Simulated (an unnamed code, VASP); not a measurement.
**Two plane-wave programs on Sc3PIr4**

```xyz
8
Lattice="3.4586 0.0000 0.0000 0.0000 3.4586 0.0000 0.0000 0.0000 12.8327" Properties=species:S:1:pos:R:3 pbc="T T T"
Sc    0.0000    0.0000    3.2001
Sc    0.0000    0.0000    6.4164
Sc    0.0000    0.0000    9.6327
P     0.0000    0.0000    0.0000
Ir    1.7293    1.7293    1.5121
Ir    1.7293    1.7293    4.7968
Ir    1.7293    1.7293    8.0359
Ir    1.7293    1.7293   11.3207
```

Change from the starting cell: species swapped into the Ca4Cd3Au type (P4/mmm, No. 123).

Alike in both runs: task relaxation of cell and atoms; functional PBE; k mesh 5 × 5 × 2; occupations gaussian, width 0.2 eV; no spin polarisation.

|  | VASP | unnamed code |
| --- | --- | --- |
| version | VASP 6.6.1 | unnamed code |
| potentials or method | VASP PAW PBE potentials, release 64 (Sc_sv, P, Ir), cutoff 600 eV | scalar-relativistic, plane waves, PAW |
| valence electrons in the cell | 74 | 106 |

|  | VASP | unnamed code | unnamed code less VASP |
| --- | --- | --- | --- |
| gap on the k mesh at the Fermi level, each at its own relaxed structure (eV) | none | none | - |
| relaxed volume (Å³/atom) | 16.06 | 16.04 | -0.026 |
| relaxed length of the cell vector where the two differ most in proportion (Å) | 12.267 | 12.244 | -0.0234 |

A gap of «none» marks a metal or a gap that the smearing closes. VASP's potentials hold 74 valence electrons a cell and the unnamed code's 106, so a difference there can come from the potentials and not from the codes.

The k mesh is coarse, so the values compare programs but aren't converged. Neither program's run includes spin-orbit coupling. Noted on VASP's run: the volume moved by over 15 %.

Time and hardware:

|  | VASP | unnamed code |
| --- | --- | --- |
| wall time | not given | 87 s |
| run on | 1 core | 1 thread |
| processor | AMD EPYC 9R14 (Zen 4) | Intel Xeon at 2.5 GHz (Skylake/Cascade Lake) |
| launch command | `mpirun -np 1 vasp_std > vasp.out` | `dft run input.yaml --threads 1 --pin off --max-ram 2560MiB --backend cpu --events-out ev --progress --plain --runs-dir out` |

Each run was timed once on a host shared with other jobs, which can slow it. The unnamed code's time covers its whole relaxation, of 5 steps. The unnamed code was a development build.
